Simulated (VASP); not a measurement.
# SrTiO3 (Pm-3m) in VASP: further runs, part 2 of 2

VASP 6.6.1. Earlier steps stand in the parts before.

## (3) Single point, PBE

This run uses another cell than the first one, of 11.98 Å³/atom.

INCAR reads:

```
PREC = Accurate
ENCUT = 600
EDIFF = 1E-6
ISMEAR = 0
SIGMA = 0.1
LREAL = F
LASPH = T
NELM = 120
ALGO = Normal
ISIF = 2
LWAVE = F
LCHARG = T
GGA = PE
LELF = T
LVHAR = T
NBANDS = 28
GGA_COMPAT = F
```

KPOINTS reads:

```
regular mesh
0
Gamma
  4 4 4
```

POSCAR reads:

```
SrTiO3
1.0
    3.9127010000      0.0000000000      0.0000000000
    0.0000000000      3.9127010000      0.0000000000
    0.0000000000      0.0000000000      3.9127010000
Sr Ti O
1 1 3
Direct
    0.0000000000      0.0000000000      0.0000000000
    0.5000000000      0.5000000000      0.5000000000
    0.5000000000      0.0000000000      0.5000000000
    0.5000000000      0.5000000000      0.0000000000
    0.0000000000      0.5000000000      0.5000000000
```

Potentials or basis: VASP PAW PBE potentials, release 64 (Sr_sv, Ti_sv, O).

Launch:

```sh
> cat potpaw_PBE.64/Sr_sv/POTCAR potpaw_PBE.64/Ti_sv/POTCAR potpaw_PBE.64/O/POTCAR > POTCAR
> mpirun -np 1 vasp_std > vasp.out
```

OUTCAR:

```text
PREC = Accurate
   ENCUT = 600
   EDIFF = 1E-6
   ISMEAR = 0
   LREAL = F
   LASPH = T
   NELM = 120
   ISIF = 2
   GGA = PE

 ion  position               nearest neighbor table
   1  0.000  0.000  0.000-   3 2.77   4 2.77   5 2.77   3 2.77   5 2.77   4 2.77   5 2.77   5 2.77
                             3 2.77   4 2.77   3 2.77   4 2.77   2 3.39   2 3.39   2 3.39   2 3.39
   2  0.500  0.500  0.500-   3 1.96   4 1.96   5 1.96   4 1.96   3 1.96   5 1.96   1 3.39   1 3.39
                             1 3.39   1 3.39   1 3.39   1 3.39   1 3.39   1 3.39
   3  0.500  0.000  0.500-   2 1.96   2 1.96   1 2.77   1 2.77   1 2.77   1 2.77
[... 500 lines left out ...]
  -------------------------------------------------------------------------------------
  Total        1.3904910      1.3904910      1.3904910      0.0000000     -0.0000000      0.0000000
  in kB       37.1919354     37.1919354     37.1919354      0.0000000     -0.0000000      0.0000000
  external PRESSURE =      37.1919354 kB  Pullay stress =       0.0000000 kB

 VOLUME and BASIS-vectors are now :
 -----------------------------------------------------------------------------
  energy-cutoff  :      600.00
  volume of cell :       59.90
      direct lattice vectors                 reciprocal lattice vectors
     3.912701000  0.000000000  0.000000000     0.255577924  0.000000000  0.000000000
     0.000000000  3.912701000  0.000000000     0.000000000  0.255577924  0.000000000
     0.000000000  0.000000000  3.912701000     0.000000000  0.000000000  0.255577924

 POSITION                                       TOTAL-FORCE (eV/Angst)
 -----------------------------------------------------------------------------------
      0.00000      0.00000      0.00000         0.000000      0.000000      0.000000
      1.95635      1.95635      1.95635         0.000000      0.000000      0.000000
      1.95635      0.00000      1.95635         0.000000      0.000000      0.000000
      1.95635      1.95635      0.00000         0.000000      0.000000      0.000000
      0.00000      1.95635      1.95635         0.000000      0.000000      0.000000
 -----------------------------------------------------------------------------------
    total drift:                                0.000000     -0.000000     -0.000000

  FREE ENERGIE OF THE ION-ELECTRON SYSTEM (eV)
  ---------------------------------------------------
  free  energy   TOTEN  =       -40.0753575108 eV

  energy  without entropy=      -40.0753575108  energy(sigma->0) =      -40.07535751
```

OSZICAR:

```text
N       E                     dE             d eps       ncg     rms          rms(c)
DAV:   1     0.473798991872E+03    0.47380E+03   -0.22740E+04   560   0.175E+03
DAV:   2     0.561168145983E+01   -0.46819E+03   -0.44516E+03   596   0.475E+02
DAV:   3    -0.475701163392E+02   -0.53182E+02   -0.52608E+02   760   0.151E+02
DAV:   4    -0.503211088718E+02   -0.27510E+01   -0.27434E+01   848   0.301E+01
DAV:   5    -0.503991209031E+02   -0.78012E-01   -0.77994E-01   764   0.415E+00    0.264E+01
DAV:   6    -0.401425183325E+02    0.10257E+02   -0.52704E+01   720   0.641E+01    0.147E+01
DAV:   7    -0.401460386647E+02   -0.35203E-02   -0.76103E+00   700   0.208E+01    0.107E+01
DAV:   8    -0.401714961238E+02   -0.25457E-01   -0.14721E+00   676   0.130E+01    0.302E+00
DAV:   9    -0.400866276540E+02    0.84868E-01   -0.35020E-01   700   0.579E+00    0.120E+00
DAV:  10    -0.400795373344E+02    0.70903E-02   -0.80214E-02   716   0.214E+00    0.601E-01
DAV:  11    -0.400753304376E+02    0.42069E-02   -0.17419E-02   868   0.121E+00    0.134E-01
DAV:  12    -0.400753218139E+02    0.86237E-05   -0.13282E-03   684   0.374E-01    0.913E-02
DAV:  13    -0.400753790774E+02   -0.57263E-04   -0.45084E-04   804   0.151E-01    0.583E-02
DAV:  14    -0.400753623941E+02    0.16683E-04   -0.57191E-05   764   0.626E-02    0.244E-02
DAV:  15    -0.400753571415E+02    0.52526E-05   -0.17351E-05   776   0.375E-02    0.113E-02
DAV:  16    -0.400753575108E+02   -0.36933E-06   -0.69529E-06   664   0.214E-02
   1 F= -.40075358E+02 E0= -.40075358E+02  d E =-.555205E-13
```

Wall time 20 s (1 thread of Intel Xeon 8481C, shared host); peak memory 0.19 GiB.

Results:

```
Free energy            : -40.0754 eV
Pressure               : 3.7 GPa
Band gap on the k mesh : 1.83 eV (least direct gap 2.19 eV)
```

Caveat: the cell stands under pressure. A k mesh can miss the band edges.

## (4) Relaxation of cell and atoms, PBE

This run uses another cell than the first one, of 11.98 Å³/atom.

INCAR reads:

```
SYSTEM = SrTiO3
PREC     = Accurate       ! precision mode
ENCUT    = 600            ! plane-wave cutoff, eV
EDIFF    = 1E-7           ! SCF threshold, eV
ISMEAR   = 0              ! smearing method
SIGMA    = 0.1            ! smearing width, eV
LREAL    = .FALSE.        ! projectors in reciprocal space
LASPH    = .TRUE.         ! aspherical terms in the spheres
NELM     = 120            ! most SCF steps
ALGO     = Normal         ! electronic algorithm
ISIF     = 3              ! what is computed and relaxed
LWAVE    = .FALSE.        ! write WAVECAR
LCHARG   = .FALSE.        ! write CHGCAR
GGA      = PE             ! functional
IBRION   = 2              ! ionic algorithm
NSW      = 60             ! ionic steps
EDIFFG   = -0.04          ! ionic threshold
GGA_COMPAT= .FALSE.      
NELMIN   = 4
```

KPOINTS reads:

```
Automatic mesh
0
G
  4 4 4
  0 0 0
```

POSCAR is that of step 3.

Launch:

```sh
> cat potpaw_PBE.64/Sr_sv/POTCAR potpaw_PBE.64/Ti_sv/POTCAR potpaw_PBE.64/O/POTCAR > POTCAR
> mpirun -np 1 vasp_std > vasp.out
```

It took 31 s on 1 thread of Intel Xeon 8481C, shared host; peak memory 0.2 GiB.

The run converged. Its results:

```yaml
Free_energy: -40.0899 eV
Relaxed_volume: 12.24 Å³/atom
Relaxed_cell: a = 3.940 Å, b = 3.940 Å, c = 3.940 Å, α = 90.00°, β = 90.00°, γ = 90.00°
Space_group_after_relaxing_to_0.1_Å: Pm-3m (No. 221)
Energy_gained_by_relaxing: 2.9 meV/atom
Ionic_steps: 3
Pressure_after_relaxing: 0.0 GPa
Band_gap_on_the_k_mesh: 1.79 eV (least direct gap 2.16 eV)
```

Step by step:
```
step  energy change (eV)  largest force (eV/Å)  pressure (GPa)  volume (Å³)
   1              0.0000                0.0000            3.72        59.90
   2             -0.0032                0.0000           -3.06        62.35
   3             -0.0145                0.0000           -0.01        61.18
```

Final structure:
```
Sr Ti O
1.0
     3.94036    0.00000    0.00000
     0.00000    3.94036    0.00000
     0.00000    0.00000    3.94036
Sr Ti O
1 1 3
Direct
  0.00000 0.00000 0.00000
  0.50000 0.50000 0.50000
  0.50000 0.00000 0.50000
  0.50000 0.50000 0.00000
  0.00000 0.50000 0.50000
```

Levels at points of the mesh, in eV from the valence-band top:
```csv
k point,band 17,band 18,band 19,band 20,band 21,band 22,band 23,band 24
"(0.00, 0.00, 0.00)",-1.13,-0.37,-0.37,-0.37,1.79,1.79,1.79,4.09
"(0.50, 0.00, 0.00)",-2.29,-1.90,-0.73,-0.73,1.94,3.62,3.62,4.11
"(0.50, 0.50, 0.00)",-1.74,-1.54,-1.54,-0.09,3.63,3.63,4.07,5.03
"(0.50, 0.50, 0.50)",-3.66,0.00,0.00,0.00,4.27,4.27,4.27,6.84
```

A k mesh can miss the band edges.

## (5) The runs side by side

| task | cell | gap on the mesh (eV) | pressure (GPa) |
| --- | --- | --- | --- |
| single point | a = 3.934 Å, 5 atoms | 1.80 | 0.8 |
| single point | a = 3.913 Å, 5 atoms | 1.83 | 3.7 |
| relaxation of cell and atoms | relaxed from a = 3.913 Å, 5 atoms | 1.79 | 0.0 |

Alike in all rows: level PBE; potentials or basis VASP PAW PBE potentials, release 64 (Sr_sv, Ti_sv, O); no spin polarisation; k mesh 4 × 4 × 4; cutoff (eV) 600; smearing gaussian 0.1 eV.

Caveats: the cell stands under pressure (at least some runs).

Absolute energies hang on the potentials; compare differences alone.
